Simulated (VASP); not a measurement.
**ScRu3: relaxation of the atoms with PBE**

Crystal: ScRu3.

```
Ru Sc
1.0
     3.93844    0.00000    0.00000
     0.00000    3.93844    0.00000
     0.00000    0.00000    3.93844
Ru Sc
3 1
Direct
  0.50000 0.50000 0.00000
  0.50000 0.00000 0.50000
  0.00000 0.50000 0.50000
  0.00000 0.00000 0.00000
```

```yaml
Program: VASP 6.6.1
Task: relaxation of the atoms
Functional: PBE
Potentials_or_basis: VASP PAW PBE potentials, release 64 (Ru_pv, Sc_sv)
Cutoff: 520 eV
k_mesh: 6 × 6 × 6
Occupations: fermi-dirac, width 0.05 eV
Spin: no spin polarisation
Dipole_correction: no
Further_INCAR_settings: ALGO = Normal; EDIFF = 1e-06; IBRION = 2; EDIFFG = -0.01; NSW = 60
```

```json
{"Pressure after relaxing": "-1.9 GPa", "Band gap on the k mesh": "zero (an odd number of electrons rules out a gap without spin polarisation)"}
```

Final structure:
```xyz
4
Lattice="3.9384 0.0000 0.0000 0.0000 3.9384 0.0000 0.0000 0.0000 3.9384" Properties=species:S:1:pos:R:3 pbc="T T T"
Ru    1.9692    1.9692    0.0000
Ru    1.9692    0.0000    1.9692
Ru    0.0000    1.9692    1.9692
Sc    0.0000    0.0000    0.0000
```

Levels at points of the mesh, in eV from the Fermi level:
```
           k point  band 24  band 25  band 26  band 27  band 28  band 29  band 30  band 31
(0.00, 0.00, 0.00)     0.69     0.69     1.81     2.26     2.26     2.26     3.93     3.93
(0.50, 0.00, 0.00)    -0.82    -0.56    -0.18    -0.18    -0.06     0.95     2.26     2.69
(0.50, 0.50, 0.00)    -1.46    -0.71    -0.70    -0.70    -0.09     0.14     0.21     3.21
(0.50, 0.50, 0.50)    -0.48    -0.48     1.09     1.63     1.63     1.63     1.84     1.84
```

Wall time 64 s on 1 thread of Intel(R) Xeon(R) Platinum 8375C CPU @ 2.90GHz (Ice Lake), on a shared host, peak memory 0.18 GiB.

Caveat: the relaxation stopped at its first step, so nothing moved.
